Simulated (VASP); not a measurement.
# Mg4Si4P9 (a cell with a defect) in VASP: further runs, part 2 of 2

VASP 6.6.1. The steps go on from the part before.

## Step 3: Single point, PBEsol

INCAR

```
ALGO = Normal
EDIFF = 1E-6
ENCUT = 520
GGA = PS
GGA_COMPAT = F
ISIF = 2
ISMEAR = -1
LASPH = T
LCHARG = F
LREAL = F
LWAVE = F
NBANDS = 48
NELECT = 64.0
NELM = 120
PREC = Accurate
SIGMA = 0.05
```

KPOINTS

```
Automatic mesh
0
Gamma
  2 2 2
  0.5 0.5 0.5
```

POSCAR

```
Mg4Si4P9
1.0
    5.7329520000     -0.0000350000     -0.0000070000
   -0.0000350000      5.7329520000     -0.0000070000
   -0.0000120000     -0.0000120000     10.0822180000
Mg Si P
4 4 9
Direct
    0.0217210000      0.0002530000      0.9835280000
    0.9908140000      0.4917500000      0.2432150000
    0.4944680000      0.9854540000      0.7541690000
    0.5212020000      0.5033050000      0.4995140000
    0.9977340000      0.0024820000      0.5014070000
    0.4652990000      0.9949240000      0.2633140000
    0.5031240000      0.4812860000      0.0043490000
    0.0098840000      0.4760670000      0.7579110000
    0.2827210000      0.2408410000      0.1283820000
    0.0758950000      0.0953130000      0.6163530000
    0.6984980000      0.7333970000      0.1316890000
    0.7384570000      0.2250720000      0.3722170000
    0.2488560000      0.7898340000      0.3854550000
    0.2391140000      0.6796240000      0.8773170000
    0.8208160000      0.7555090000      0.6299670000
    0.7302810000      0.2758390000      0.8832630000
    0.3204950000      0.3983080000      0.6252310000
```

Potentials or basis: VASP PAW PBE potentials, release 64 (Mg, Si, P).

Launch:

```
$ cat potpaw_PBE.64/Mg/POTCAR potpaw_PBE.64/Si/POTCAR potpaw_PBE.64/P/POTCAR > POTCAR
$ mpirun -np 1 vasp_std > vasp.out
```

OUTCAR:

```text
EDIFF = 1E-6
   ENCUT = 520
   GGA = PS
   ISIF = 2
   ISMEAR = -1
   LASPH = T
   LREAL = F
   NELECT = 64.0
   NELM = 120
   PREC = Accurate

 ion  position               nearest neighbor table
   1  0.022  0.000  0.984-  14 2.47   9 2.50  16 2.51  11 2.83   3 3.56
   2  0.991  0.492  0.243-  11 2.45  12 2.47   9 2.49  13 2.68
   3  0.494  0.985  0.754-  16 2.51  14 2.60  15 2.61  10 2.84  17 2.88   1 3.56
   4  0.521  0.503  0.500-  17 1.81  12 2.40  13 2.54  15 2.60
   5  0.998  0.002  0.501-  10 1.35  15 2.17  13 2.22  12 2.35
   6  0.465  0.995  0.263-  13 2.11   9 2.22  12 2.32  11 2.41
   7  0.503  0.481  0.004-  16 2.14  11 2.23   9 2.25  14 2.29
   8  0.010  0.476  0.758-  14 2.13  17 2.27  15 2.32  16 2.34  10 2.64
   9  0.283  0.241  0.128-   6 2.22   7 2.25   2 2.49   1 2.50
  10  0.076  0.095  0.616-   5 1.35  17 2.23  15 2.44   8 2.64   3 2.84
  11  0.698  0.733  0.132-   7 2.23   6 2.41   2 2.45   1 2.83
  12  0.738  0.225  0.372-   6 2.32   5 2.35   4 2.40   2 2.47
  13  0.249  0.790  0.385-   6 2.11   5 2.22   4 2.54   2 2.68
  14  0.239  0.680  0.877-   8 2.13   7 2.29   1 2.47   3 2.60
[... 220 lines left out ...]
 k-point     1 :       0.2500    0.2500    0.2500
  band No.  band energies     occupation
      1     -10.0634      2.00000
      2      -7.9470      2.00000
      3      -7.0418      2.00000
      4      -6.7288      2.00000
      5      -6.0191      2.00000
      6      -5.4810      2.00000
[... 177 lines left out ...]
     43       8.2545      0.00000
     44       8.3935      0.00000
 [bands above 44 left out]

------------------------ aborting loop because EDIFF is reached ----------------------------------------

  FORCE on cell =-STRESS in cart. coord.  units (eV):
  Direction    XX          YY          ZZ          XY          YZ          ZX
  --------------------------------------------------------------------------------------
  -------------------------------------------------------------------------------------
  Total      -16.0169235    -20.6564885     48.4949495     17.6909930     32.4248790     16.9921946
  in kB      -77.4420764    -99.8744462    234.4738415     85.5362286    156.7747986     82.1575274
  external PRESSURE =      19.0524397 kB  Pullay stress =       0.0000000 kB

 VOLUME and BASIS-vectors are now :
 -----------------------------------------------------------------------------
  energy-cutoff  :      520.00
  volume of cell :      331.37
      direct lattice vectors                 reciprocal lattice vectors
     5.732952000 -0.000035000 -0.000007000     0.174430206  0.000001065  0.000000208
    -0.000035000  5.732952000 -0.000007000     0.000001065  0.174430206  0.000000208
    -0.000012000 -0.000012000 10.082218000     0.000000121  0.000000121  0.099184525

 POSITION                                       TOTAL-FORCE (eV/Angst)
 -----------------------------------------------------------------------------------
      0.12451      0.00144      9.91614        -0.682306     -0.089739      0.636531
      5.68027      2.81914      2.45214         0.566138      0.303323      0.098923
      2.83472      5.64953      7.60369         0.130244     -0.235613     -0.122020
      2.98800      2.88540      5.03620         8.665050      5.009729     -9.871778
      5.71996      0.01419      5.05529       -25.882231    -29.514077    -67.641582
      2.66750      5.70383      2.65478         2.546661      0.697973     -1.448566
[... 9 lines left out ...]
      4.18665      1.58134      8.90524         1.168463     -0.480375     -1.541300
      1.83736      2.28346      6.30371        -8.364343     -4.726266     10.180761
 -----------------------------------------------------------------------------------
    total drift:                               -0.000120     -0.000097     -0.001524

  FREE ENERGIE OF THE ION-ELECTRON SYSTEM (eV)
  ---------------------------------------------------
  free  energy   TOTEN  =       -84.8466237126 eV

  energy  without entropy=      -84.7794924774  energy(sigma->0) =      -84.81305809
```

OSZICAR:

```text
N       E                     dE             d eps       ncg     rms          rms(c)
DAV:   1     0.215335296786E+03    0.21534E+03   -0.24404E+04   384   0.110E+03
DAV:   2    -0.648781638095E+02   -0.28021E+03   -0.26562E+03   480   0.173E+02
DAV:   3    -0.871476494123E+02   -0.22269E+02   -0.21619E+02   480   0.483E+01
DAV:   4    -0.877842174717E+02   -0.63657E+00   -0.63365E+00   496   0.966E+00
DAV:   5    -0.878039475074E+02   -0.19730E-01   -0.19717E-01   480   0.165E+00    0.181E+01
DAV:   6    -0.851317840606E+02    0.26722E+01   -0.55554E+00   536   0.112E+01    0.111E+01
DAV:   7    -0.849804560811E+02    0.15133E+00   -0.58047E+00   464   0.794E+00    0.555E+00
DAV:   8    -0.848655612186E+02    0.11489E+00   -0.66153E-01   480   0.350E+00    0.232E+00
DAV:   9    -0.848489498822E+02    0.16611E-01   -0.13949E-01   464   0.139E+00    0.106E+00
DAV:  10    -0.848478588350E+02    0.10910E-02   -0.33000E-02   480   0.678E-01    0.573E-01
DAV:  11    -0.848465595207E+02    0.12993E-02   -0.74070E-03   480   0.371E-01    0.322E-01
DAV:  12    -0.848465258832E+02    0.33638E-04   -0.17310E-03   480   0.179E-01    0.170E-01
DAV:  13    -0.848466144399E+02   -0.88557E-04   -0.39343E-04   448   0.806E-02    0.717E-02
DAV:  14    -0.848466194142E+02   -0.49743E-05   -0.10967E-04   480   0.395E-02    0.254E-02
DAV:  15    -0.848466236378E+02   -0.42236E-05   -0.24062E-05   464   0.176E-02    0.976E-03
DAV:  16    -0.848466237126E+02   -0.74818E-07   -0.25100E-06   352   0.617E-03
   1 F= -.84846624E+02 E0= -.84813058E+02  d E =-.671312E-01
```

stdout:

```text
POSCAR found type information on POSCAR MgSiP
 POSCAR found :  3 types and      17 ions
 scaLAPACK will be used
 -----------------------------------------------------------------------------
|                                                                             |
|                                                                             |
|     You have a (more or less) 'large supercell' and for larger cells it     |
[... 30 lines left out ...]

 POSCAR, INCAR and KPOINTS ok, starting setup
 FFT: planning ... GRIDC
 FFT: planning ... GRID_SOFT
 FFT: planning ... GRID
 WAVECAR not read
 entering main loop
 the old and the new charge density differ
 old charge density:    69.00000 new   64.00000
    0.181E+01
```

Wall time 2.1 min (1 thread of Intel Xeon (Emerald Rapids), shared host); peak memory 0.46 GiB.

Results:

```
Free energy   : -84.8466 eV
Largest force : 78.207 eV/Å
```

Forces in eV/Å, atoms in the order of the input:
```
Mg   -0.682  -0.090   0.637
Mg    0.566   0.303   0.099
Mg    0.130  -0.236  -0.122
Mg    8.665   5.010  -9.872
Si  -25.882 -29.514 -67.642
Si    2.547   0.698  -1.449
Si   -0.921   1.030   0.715
Si   -2.126  -0.084  -0.173
P     0.132   0.092  -0.148
P    26.053  30.488  66.726
P    -0.693   1.028   0.266
P    -0.141  -1.727  -0.191
P    -1.068  -1.332   0.507
P     1.404   0.262   0.780
P    -0.787  -0.723   1.227
P     1.168  -0.480  -1.541
P    -8.364  -4.726  10.181
```

Caveat: the k points lie up to 0.55 Å⁻¹ apart; the cell carries a net charge on a neutralising background, which shifts energy and pressure; the cell is charged against a uniform background, so pressure and absolute levels hang on convention; atoms lie so close that the PAW spheres overlap strongly, which falsifies energies and pressures; the PAW data sets were made with another functional, which shifts forces and pressure a little.

## Step 4: Single point, PBEsol

INCAR

```
  ALGO = Normal
  EDIFF = 1E-6
  ENCUT = 520
  GGA = PS
  GGA_COMPAT = F
  ISIF = 2
  ISMEAR = -5
  LASPH = T
  LCHARG = T
  LELF = T
  LREAL = F
  LVHAR = T
  LWAVE = F
  NBANDS = 48
  NELECT = 70.0
  NELM = 120
  PREC = Accurate
  SIGMA = 0.05
```

KPOINTS is that of step 3.

POSCAR is that of step 3.

Launch:

```
$ cat potpaw_PBE.64/Mg/POTCAR potpaw_PBE.64/Si/POTCAR potpaw_PBE.64/P/POTCAR > POTCAR
$ mpirun -np 1 vasp_std > vasp.out
```

Wall time 2.5 min (1 thread of Intel Xeon (Emerald Rapids), shared host); peak memory 0.46 GiB.

Results (log left out):

```
Free energy   : -57.6243 eV
Largest force : 78.606 eV/Å
```

Forces in eV/Å, atoms in the order of the input:
```
Mg   -0.635  -0.359   0.723
Mg    0.496   0.325   0.234
Mg   -0.280  -0.025  -0.601
Mg    8.326   5.043  -8.925
Si  -25.571 -29.536 -65.847
Si    2.034   0.495  -1.246
Si   -1.054   1.083   0.950
Si   -0.554  -0.099  -1.612
P    -0.068   0.003  -0.435
P    26.088  30.820  67.442
P    -0.282   1.311  -0.244
P     0.017  -1.909  -0.696
P    -0.672  -1.303  -0.806
P     1.275   1.233   1.790
P    -1.859  -1.898   0.536
P     1.532  -0.379  -0.887
P    -8.791  -4.806   9.625
```

Levels at points of the mesh, in eV from the Fermi level:
```tsv
k point	band 32	band 33	band 34	band 35	band 36	band 37	band 38	band 39
(0.25, 0.25, 0.25)	-1.30	-0.56	-0.44	-0.05	0.90	1.06	1.39	1.66
```

Caveat: the k points lie up to 0.55 Å⁻¹ apart; the cell carries a net charge on a neutralising background, which shifts energy and pressure; the cell is charged against a uniform background, so pressure and absolute levels hang on convention; atoms lie so close that the PAW spheres overlap strongly, which falsifies energies and pressures; the PAW data sets were made with another functional, which shifts forces and pressure a little.
